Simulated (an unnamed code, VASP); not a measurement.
# One calculation of Yb, two programs

File INCAR:

```
PREC     = Accurate       # precision mode
ENCUT    = 520            # plane-wave cutoff, eV
EDIFF    = 1E-6           # SCF threshold, eV
ISMEAR   = -1             # smearing method
SIGMA    = 0.05           # smearing width, eV
LREAL    = False          # projectors in reciprocal space
LASPH    = True           # aspherical terms in the spheres
NELM     = 150            # most SCF steps
ALGO     = Normal         # electronic algorithm
ISIF     = 2              # what is computed and relaxed
LWAVE    = False          # write WAVECAR
LCHARG   = False          # write CHGCAR
ISPIN    = 2              # spin polarisation
MAGMOM   = 1              # initial moments
LORBIT   = 11             # projections on sites
LMAXMIX  = 6              # l up to which the mixer works
GGA      = PE             # functional
NBANDS   = 22             # bands
```

The input KPOINTS:

```
Automatic mesh
0
Gamma
  8 8 8
```

POSCAR

```
Yb
1.0
    0.0000000000      2.7791975606      2.7791975606
    2.7791975606      0.0000000000      2.7791975606
    2.7791975606      2.7791975606      0.0000000000
Yb
1
Direct
    0.0000000000      0.0000000000      0.0000000000
```

The input input.yaml:

```yaml
crystal:
  lattice:
    - [0.0, 2.7791975606, 2.7791975606]
    - [2.7791975606, 0.0, 2.7791975606]
    - [2.7791975606, 2.7791975606, 0.0]
  atoms:
    - { symbol: Yb, position: [0.0, 0.0, 0.0], spin: 1.0 }
kpoints:
  mp_grid: { grid: [8, 8, 8] }
scf:
  occupations: { method: fermi_dirac, width: 0.05 }
hamiltonian:
  xc: pbe
  pseudopotentials: { kind: all_electron, lapw: { basis_error: 0.0005 } }
magnetization:
  spin_polarized: true
output:
  forces: true
  stress: true
  eigenvalues: true
```

Change from the starting cell: volume scaled by 1.04.

Alike in both runs: task single point; functional PBE; k mesh 8 × 8 × 8; occupations fermi-dirac, width 0.05 eV; collinear spin.

|  | VASP | unnamed code |
| --- | --- | --- |
| version | VASP 6.6.1 | unnamed code |
| potentials or method | VASP PAW PBE potentials, release 64 (Yb), cutoff 520 eV | all-electron LAPW, scalar-relativistic |

The unnamed code gave:

* gap on the k mesh at the Fermi level (eV): none
* pressure (GPa): -2.5
* net moment per atom (μB): 0.00

Problem. What did VASP give for the same quantities?

Solution. gap on the k mesh at the Fermi level (eV): none; pressure (GPa): -1.1; net moment per atom (μB): 0.00.

A gap of «none» marks a metal or a gap that the smearing closes. The unnamed code ran all-electron here, and VASP with PAW potentials.

Spin-orbit coupling is off throughout. Noted on the unnamed code's run: the open f shell may have settled in a state that isn't the lowest.

Run times:

- unnamed code: 7.7 s of wall time on 2 threads of an Intel Xeon 6975P-C (Granite Rapids), started by `dft run input.yaml --threads 2 --pin off --max-ram 5120MiB --backend cpu --events-out ev --progress --plain --runs-dir out`.

Each run was timed once on a host shared with other jobs, which can slow it. A time includes anything else that the run computed. The unnamed code was a development build.
